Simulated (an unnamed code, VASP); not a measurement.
Two plane-wave programs on SrB3Pd2

The input INCAR:

```
PREC = Accurate ; ENCUT = 520
EDIFF = 1E-6 ; ISMEAR = 0
SIGMA = 0.2 ; LREAL = F
LASPH = T ; NELM = 100
ALGO = Fast ; ISIF = 2
LWAVE = F ; LCHARG = F
GGA = PE ; NBANDS = 51
```

KPOINTS

```
regular mesh
0
Gamma
  8 4 2
```

Contents of POSCAR:

```
SrB3Pd2
1.0
    0.0000000000      0.0000000000      3.0688342298
   -2.9256324056     -4.2129806264      0.0000000000
    8.7768972169     -4.2129806264      0.0000000000
Sr B Pd
2 6 4
Direct
    0.0000000000      0.7500000000      0.2500000000
    0.0000000000      0.2500000000      0.7500000000
    0.0000000000      0.1617143370      0.0539047790
    0.0000000000      0.6617143370      0.5539047790
    0.0000000000      0.3382856630      0.4460952210
    0.0000000000      0.8382856630      0.9460952210
    0.5000000000      0.5000000000      0.5000000000
    0.5000000000      0.0000000000      0.0000000000
    0.5000000000      0.5000000000      0.0000000000
    0.5000000000      1.0000000000      0.5000000000
    0.5000000000      0.2500000000      0.2500000000
    0.5000000000      0.7500000000      0.7500000000
```

Input for the unnamed code:

```yaml
crystal:
  lattice:
    - [0.0, 0.0, 3.0688342298]
    - [-2.9256324056, -4.2129806264, 0.0]
    - [8.7768972169, -4.2129806264, 0.0]
  atoms:
    - { symbol: Sr, position: [0.0, 0.75, 0.25] }
    - { symbol: Sr, position: [0.0, 0.25, 0.75] }
    - { symbol: B, position: [0.0, 0.161714337, 0.053904779] }
    - { symbol: B, position: [0.0, 0.661714337, 0.553904779] }
    - { symbol: B, position: [0.0, 0.338285663, 0.446095221] }
    - { symbol: B, position: [0.0, 0.838285663, 0.946095221] }
    - { symbol: B, position: [0.5, 0.5, 0.5] }
    - { symbol: B, position: [0.5, 0.0, 0.0] }
    - { symbol: Pd, position: [0.5, 0.5, 0.0] }
    - { symbol: Pd, position: [0.5, 1.0, 0.5] }
    - { symbol: Pd, position: [0.5, 0.25, 0.25] }
    - { symbol: Pd, position: [0.5, 0.75, 0.75] }
basis:
  ecutwfc: 420
kpoints:
  mp_grid: { grid: [8, 4, 2] }
hamiltonian:
  xc: pbe
scf:
  occupations: { method: gaussian, width: 0.2 }
  lower_state_search: "off"
output:
  forces: true
  stress: true
  eigenvalues: true
```

Alike in both runs: task single point; functional PBE; k mesh 8 × 4 × 2; occupations gaussian, width 0.2 eV; no spin polarisation.

```csv
,VASP,unnamed code
version,VASP 6.6.1,unnamed code
potentials or method,"VASP PAW PBE potentials, release 64 (Sr_sv, B, Pd)","scalar-relativistic, plane waves, PAW"
plane-wave cutoff (eV),520,420
valence electrons in the cell,78,110
```

|  | VASP | unnamed code | unnamed code less VASP |
| --- | --- | --- | --- |
| gap on the k mesh at the Fermi level (eV) | none | none | - |
| pressure (GPa) | 0.3 | 0.0 | -0.29 |
| traceless stress, the component that is largest in VASP (GPa) | 0.34 | 0.29 | -0.051 |
| rms of the force components (eV/Å) | 0.016 | 0.016 | +0.0004 |

Atom by atom the forces differ by 0.001 eV/Å (rms over components). A gap of «none» marks a metal or a gap that the smearing closes. VASP's potentials hold 78 valence electrons a cell and the unnamed code's 110, so a difference there can come from the potentials and not from the codes.

Time and hardware:

|  | unnamed code | VASP |
| --- | --- | --- |
| wall time | 16 s | not given |
| run on | 1 thread | 1 core |
| processor | Arm Neoverse V2 | virtual AMD Turin |
| launch command | `dft run input.yaml --threads 1 --pin off --max-ram 2560MiB --backend cpu --events-out ev --progress --plain --runs-dir out` | `mpirun -np 1 vasp_std > vasp.out` |

Each time is that of a single run on a host shared with other jobs, which can slow it. A time includes anything else that the run computed. The unnamed code was a development build.
